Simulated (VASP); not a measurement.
# TiSi40H22Cl4: single point with PBE+D3(BJ)

TiSi40H22Cl4, a slab with vacuum:

```
H Si Ti Cl
1.0
     7.67918    0.00000    0.00000
     0.00000   15.35836    0.00000
     0.00000    0.00000   20.61436
H Si Ti Cl
22 40 1 4
Direct
  0.40939 0.00000 0.04851
  0.09061 0.00000 0.04851
  0.90939 0.00000 0.04851
  0.59061 0.00000 0.04851
  0.40939 0.25000 0.04851
  0.09061 0.25000 0.04851
  0.90939 0.25000 0.04851
  0.59061 0.25000 0.04851
  0.40939 0.50000 0.04851
  0.09061 0.50000 0.04851
  0.90939 0.50000 0.04851
  0.59061 0.50000 0.04851
  0.40939 0.75000 0.04851
  0.09061 0.75000 0.04851
  0.90939 0.75000 0.04851
  0.59061 0.75000 0.04851
  0.25005 0.24236 0.41312
  0.74989 0.22488 0.41456
  0.24945 0.51315 0.41460
  0.75042 0.51372 0.41474
  0.25037 0.73999 0.41128
  0.74971 0.74193 0.41306
  0.25000 0.00000 0.09050
  0.75000 0.00000 0.09050
  0.25000 0.25000 0.09050
  0.75000 0.25000 0.09050
  0.25000 0.50000 0.09050
  0.75000 0.50000 0.09050
  0.25000 0.75000 0.09050
  0.75000 0.75000 0.09050
  0.24972 0.12446 0.15340
  0.74979 0.12526 0.15281
  0.25004 0.37534 0.15849
  0.75000 0.37500 0.15864
  0.24995 0.62499 0.15289
  0.74993 0.62495 0.15279
  0.25005 0.87457 0.15786
  0.75008 0.87545 0.15864
  0.99813 0.12624 0.21696
  0.50133 0.12622 0.21687
  0.00043 0.37572 0.22654
  0.49959 0.37570 0.22658
  0.99980 0.62503 0.21591
  0.50007 0.62491 0.21593
  0.00127 0.87527 0.22598
  0.49889 0.87523 0.22594
  0.02085 0.00450 0.28895
  0.48035 0.00456 0.28879
  0.00564 0.24522 0.28790
  0.49437 0.24514 0.28785
  0.99960 0.50685 0.28757
  0.50036 0.50677 0.28770
  0.99940 0.74424 0.28657
  0.50068 0.74417 0.28647
  0.25066 0.03966 0.36337
  0.75060 0.05213 0.32259
  0.25005 0.19862 0.34783
  0.75002 0.20616 0.34309
  0.24986 0.54648 0.34620
  0.75007 0.54782 0.34650
  0.25008 0.70310 0.34379
  0.74996 0.70503 0.34581
  0.25417 0.72218 0.53584
  0.01395 0.65584 0.50620
  0.25638 0.71741 0.64179
  0.48762 0.65124 0.50466
  0.25929 0.86058 0.51010
```

| Item | Value |
| --- | --- |
| Program | VASP 6.6.1 |
| Task | single point |
| Functional | PBE |
| Dispersion | D3(BJ) |
| Potentials or basis | VASP PAW PBE potentials, release 64 (H, Si, Ti_sv, Cl) |
| Cutoff | 400 eV |
| k mesh | 2 × 1 × 1 |
| Occupations | gaussian, width 0.02 eV |
| Spin | no spin polarisation |
| Dipole correction | no |
| Further INCAR settings | LREAL = Auto; ALGO = Normal; EDIFF = 1e-06; NBANDS = 150; NELMDL = -8 |

```json
{
 "Largest force": "0.637 eV/Å",
 "Band gap on the k mesh": "0.35 eV (least direct gap 0.37 eV)",
 "Dispersion energy per atom": "-0.161 eV"
}
```

Forces on the atoms (eV/Å):
```
H   -0.617 -0.063  0.014
H    0.618 -0.067  0.012
H   -0.621 -0.075  0.012
H    0.621 -0.077  0.011
H   -0.620  0.054  0.020
H    0.621  0.058  0.018
H   -0.630  0.094  0.005
H    0.629  0.095  0.004
H   -0.620 -0.085  0.007
H    0.621 -0.087  0.006
H   -0.621 -0.090  0.008
H    0.621 -0.090  0.008
H   -0.623  0.077  0.000
H    0.623  0.077  0.001
H   -0.618  0.095  0.012
H    0.617  0.097  0.012
H    0.000 -0.002 -0.002
H    0.000 -0.001 -0.003
H    0.001  0.002 -0.003
H   -0.001  0.001 -0.002
H   -0.001 -0.003 -0.009
H    0.001 -0.001 -0.002
Si  -0.003 -0.309 -0.030
Si   0.001 -0.235  0.002
Si  -0.005  0.260  0.099
Si   0.000  0.298 -0.023
Si  -0.001 -0.228 -0.048
Si   0.001 -0.280 -0.027
Si   0.002  0.194 -0.094
Si   0.001  0.285  0.009
Si   0.000  0.000  0.001
Si   0.000 -0.001  0.001
Si  -0.001  0.000 -0.001
Si  -0.001  0.000  0.000
Si  -0.001  0.000  0.001
Si   0.000 -0.001  0.000
Si  -0.001  0.000  0.001
Si   0.000  0.000 -0.001
Si   0.000  0.001 -0.002
Si   0.000  0.001 -0.002
Si   0.000 -0.001  0.003
Si   0.002  0.000  0.002
Si   0.001  0.002 -0.002
Si   0.003 -0.001 -0.002
Si   0.001 -0.001  0.002
Si   0.000  0.000  0.003
Si  -0.001  0.004 -0.001
Si   0.002  0.003 -0.002
Si  -0.002 -0.005 -0.002
Si   0.001 -0.005 -0.001
Si   0.000  0.001  0.000
Si  -0.003  0.004 -0.005
Si  -0.001 -0.007 -0.007
Si  -0.002 -0.003 -0.001
Si   0.000  0.000 -0.004
Si   0.000  0.001 -0.004
Si   0.000  0.004 -0.001
Si   0.000  0.002  0.000
Si   0.001 -0.003  0.000
Si   0.001 -0.002  0.001
Si   0.001  0.006  0.003
Si   0.002  0.003 -0.002
Ti   0.001  0.002  0.019
Cl  -0.004 -0.001  0.001
Cl   0.000  0.001 -0.018
Cl   0.004  0.000  0.001
Cl  -0.001  0.000  0.000
```

Levels at points of the mesh, in eV from the valence-band top:
```csv
k point,band 109,band 110,band 111,band 112,band 113,band 114
"(0.00, 0.00, 0.00)",-0.53,-0.32,-0.31,0.35,0.38,0.39
"(0.50, 0.00, 0.00)",-0.70,-0.69,0.00,0.37,0.42,0.72
```

It took 52 min on 1 thread of Intel Xeon 8259CL (shared host), peak memory 1.5 GiB.

Caveat: there is no dipole correction, which matters where the two faces differ.
